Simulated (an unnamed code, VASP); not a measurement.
## AlRu in VASP and in the unnamed code

```
CELL_PARAMETERS angstrom
3.06639 0.00000 0.00000
0.00000 3.06639 0.00000
0.00000 0.00000 3.14118
ATOMIC_POSITIONS crystal
Al 0.00000 0.00000 0.00000
Ru 0.50000 0.50000 0.50000
```

Change from the starting cell: strain +0.025 along x and y, +0.050 along z, atoms carried along.

Alike in both runs: task single point; functional PBEsol; k mesh 16 × 16 × 16; occupations gaussian, width 0.15 eV; no spin polarisation.

|  | VASP | unnamed code |
| --- | --- | --- |
| version | VASP 6.6.1 | unnamed code |
| potentials or method | VASP PAW PBE potentials, release 64 (Al, Ru_pv) | scalar-relativistic, plane waves, PAW |
| plane-wave cutoff (eV) | 520 | 420 |
| valence electrons in the cell | 17 | 19 |

|  | VASP | unnamed code | unnamed code less VASP |
| --- | --- | --- | --- |
| gap on the k mesh at the Fermi level (eV) | none | none | - |
| pressure (GPa) | -19.3 | -19.3 | 0.00 |
| traceless stress, the component that is largest in VASP (GPa) | -2.00 | -2.00 | +0.003 |

VASP's potentials were made for PBE, not for PBEsol. A gap of «none» marks a metal or a gap that the smearing closes. With one functional, cell and mesh, what is left measures potentials, basis and numerics. VASP's potentials hold 17 valence electrons a cell and the unnamed code's 19, so a difference there can come from the potentials and not from the codes.

How long it took:

|  | VASP | unnamed code |
| --- | --- | --- |
| wall time | not given | 7.2 s |
| run on | 1 core | 1 thread |
| processor | Intel Xeon 6975P-C (Granite Rapids) | Intel Xeon at 2.7 GHz |
| launch command | `mpirun -np 1 vasp_std > vasp.out` | `dft run input.yaml --threads 1 --pin off --max-ram 2560MiB --backend cpu --events-out ev --progress --plain --runs-dir out` |

Each run was timed once on a host shared with other jobs, which can slow it. A time includes anything else that the run computed. The unnamed code was a development build.
